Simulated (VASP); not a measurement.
Here is a VASP 6.6.1 calculation.

File INCAR:

```
SYSTEM = B6As
ALGO = Normal ; EDIFF = 1E-6
ENCUT = 520 ; GGA = PE
ISIF = 2 ; ISMEAR = 0
LASPH = .True. ; LCHARG = .False.
LREAL = .False. ; LWAVE = .False.
NBANDS = 20 ; NELM = 100
PREC = Accurate ; SIGMA = 0.1
```

KPOINTS

```
k-points
0
Gamma
  6 6 6
  0 0 0
```

POSCAR

```
B6As
1.0
    5.4558620302      0.0000000000      0.0000000000
   -2.7279310151      4.7249151177      0.0000000000
    0.0000000000      0.0000000000      3.6882195726
B As
6 1
Direct
    0.3516338067      0.0000000000      0.0000000000
    0.0000000000      0.3516338067      0.0000000000
    0.6483661933      0.6483661933      0.0000000000
    0.6483661933      0.0000000000      0.0000000000
    0.0000000000      0.6483661933      0.0000000000
    0.3516338067      0.3516338067      0.0000000000
    0.0000000000      0.0000000000      0.0000000000
```

Potentials or basis: VASP PAW PBE potentials, release 64 (B, As).

The run is started by

```sh
$ cat potpaw_PBE.64/B/POTCAR potpaw_PBE.64/As/POTCAR > POTCAR
$ mpirun -np 1 vasp_std > vasp.out
```

Q: Predict the pressure.

A: 0.7 GPa.

Q: Predict the largest force.

A: 0.108 eV/Å.

Q: Predict the band gap on the k mesh.

A: Zero (an odd number of electrons rules out a gap without spin polarisation).

Forces on the atoms (eV/Å):
```
B    0.108  0.000  0.000
B   -0.054  0.094  0.000
B   -0.054 -0.094  0.000
B   -0.108  0.000  0.000
B    0.054 -0.094  0.000
B    0.054  0.094  0.000
As   0.000  0.000  0.000
```

Caveat: this functional lacks dispersion, which binds the layers, so the pressure and a relaxed spacing across them are unreliable.

The PBE single point behind this (7 atoms in its input) took 26 s (wall time) on one MPI rank of Intel Xeon 6975P-C (Granite Rapids). The host was shared with other jobs, which can slow a run.
